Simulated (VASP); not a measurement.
Set up this calculation in VASP 6.6.1, as the native input.

* Task: single point
* Functional: r2SCAN
* Potentials or basis: VASP PAW PBE potentials, release 64 (Ir, Hf_pv)
* Cutoff: 550 eV
* k mesh: 10 × 10 × 10
* Occupations: fermi-dirac, width 0.0607 eV
* Spin: no spin polarisation
* Dipole correction: no
* Further INCAR settings: ALGO = Normal; EDIFF = 1e-06; NBANDS = 22

Crystal: Hf2Ir.

```
CELL_PARAMETERS angstrom
0.00000 2.98079 2.98079
2.98079 0.00000 2.98079
2.98079 2.98079 0.00000
ATOMIC_POSITIONS crystal
Ir 0.00000 0.00000 0.00000
Hf 0.25000 0.25000 0.25000
Hf 0.75000 0.75000 0.75000
```

The input as run:

POSCAR

```
Hf2Ir
1.0
    0.0000000000      2.9807890000      2.9807890000
    2.9807890000      0.0000000000      2.9807890000
    2.9807890000      2.9807890000      0.0000000000
Ir Hf
1 2
Direct
    0.0000000000      0.0000000000      0.0000000000
    0.2500000000      0.2500000000      0.2500000000
    0.7500000000      0.7500000000      0.7500000000
```

INCAR.step1

```
SYSTEM = Hf2Ir
  ALGO = Normal
  EDIFF = 1E-5
  ENCUT = 550
  GGA = PE
  GGA_COMPAT = .False.
  ISMEAR = -1
  LASPH = .True.
  LCHARG = .False.
  LREAL = .False.
  LWAVE = .True.
  NBANDS = 22
  NELM = 120
  PREC = Accurate
  SIGMA = 0.0607
```

INCAR.step2

```
SYSTEM = Hf2Ir
  ALGO = Normal
  EDIFF = 1E-6
  ENCUT = 550
  GGA_COMPAT = .False.
  ISIF = 2
  ISMEAR = -1
  ISTART = 1
  LASPH = .True.
  LCHARG = .True.
  LELF = .True.
  LMIXTAU = .True.
  LREAL = .False.
  LVHAR = .True.
  LWAVE = .False.
  METAGGA = R2SCAN
  NBANDS = 22
  NELM = 120
  PREC = Accurate
  SIGMA = 0.0607
```

KPOINTS

```
k-points
0
Gamma
  10 10 10
  0 0 0
```

Potentials or basis: VASP PAW PBE potentials, release 64 (Ir, Hf_pv).

The run is started by

```console
$ cat potpaw_PBE.64/Ir/POTCAR potpaw_PBE.64/Hf_pv/POTCAR > POTCAR
$ cp INCAR.step1 INCAR
$ mpirun -np 1 vasp_std > vasp.out
$ cp INCAR.step2 INCAR
$ mpirun -np 1 vasp_std > vasp.out
```

Results of the run:

| Quantity | Value |
| --- | --- |
| Pressure | 46.7 GPa |
| Band gap on the k mesh | zero (an odd number of electrons rules out a gap without spin polarisation) |

Caveat: the cell stands under pressure; the PAW data sets were made with another functional, which shifts forces and pressure a little; spin-orbit coupling is left out, which moves the levels of the heavy elements.

It took 4.1 min on 1 thread of Intel Xeon 8481C (shared host), peak memory 0.22 GiB.
